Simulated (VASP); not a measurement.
Write the native input for VASP 6.6.1 that does the following.

| Property | Result |
| --- | --- |
| Task | single point |
| Functional | r2SCAN |
| Potentials or basis | VASP PAW PBE potentials, release 64 (Al, N) |
| Cutoff | 580 eV |
| k mesh | 9 × 9 × 1 |
| Occupations | gaussian, width 0.02 eV |
| Spin | no spin polarisation |
| Dipole correction | yes |
| Further INCAR settings | ALGO = Normal; EDIFF = 1e-06; NBANDS = 11 |

AlN, a slab with vacuum:

```
Al N
1.0
     3.21000    0.00000    0.00000
    -1.60500    2.77994    0.00000
     0.00000    0.00000   28.00000
Al N
1 1
Direct
  0.33333 0.66667 0.51786
  0.66667 0.33333 0.48214
```

These files were run (other wordings do the same):

POSCAR

```
AlN
1.0
    3.2100000000      0.0000000000      0.0000000000
   -1.6050000000      2.7799415461      0.0000000000
    0.0000000000      0.0000000000     28.0000000000
Al N
1 1
Direct
    0.3333333333      0.6666666667      0.5178571429
    0.6666666667      0.3333333333      0.4821428571
```

INCAR.step1

```
SYSTEM = AlN
  ALGO = Normal
  DIPOL = 0.5 0.5 0.500
  EDIFF = 1E-5
  ENCUT = 580
  GGA = PE
  GGA_COMPAT = .False.
  IDIPOL = 3
  ISMEAR = 0
  LASPH = .True.
  LCHARG = .False.
  LDIPOL = .True.
  LREAL = .False.
  LWAVE = .True.
  NBANDS = 11
  NELM = 120
  NELMDL = -8
  PREC = Accurate
  SIGMA = 0.02
```

INCAR.step2

```
SYSTEM = AlN
  ALGO = Normal
  DIPOL = 0.5 0.5 0.500
  EDIFF = 1E-6
  ENCUT = 580
  GGA_COMPAT = .False.
  IDIPOL = 3
  ISIF = 2
  ISMEAR = 0
  ISTART = 1
  LASPH = .True.
  LCHARG = .False.
  LDIPOL = .True.
  LMIXTAU = .True.
  LREAL = .False.
  LWAVE = .False.
  METAGGA = R2SCAN
  NBANDS = 11
  NELM = 120
  PREC = Accurate
  SIGMA = 0.02
```

KPOINTS

```
k-points
0
Gamma
  9 9 1
  0 0 0
```

Potentials or basis: VASP PAW PBE potentials, release 64 (Al, N).

Run with:

```console
$ cat potpaw_PBE.64/Al/POTCAR potpaw_PBE.64/N/POTCAR > POTCAR
$ cp INCAR.step1 INCAR
$ mpirun -np 1 vasp_std > vasp.out
$ cp INCAR.step2 INCAR
$ mpirun -np 1 vasp_std > vasp.out
```

Results of the run:

```
Largest force          : 6.607 eV/Å
Band gap on the k mesh : 0.03 eV
```

Caveat: semilocal functionals underestimate gaps, and a narrow one can read as zero; the PAW data sets were made with another functional, which shifts forces and pressure a little.

Run time: 6.1 min on 1 thread of Intel(R) Xeon(R) Processor (Emerald Rapids), on a shared host, peak memory 0.45 GiB.
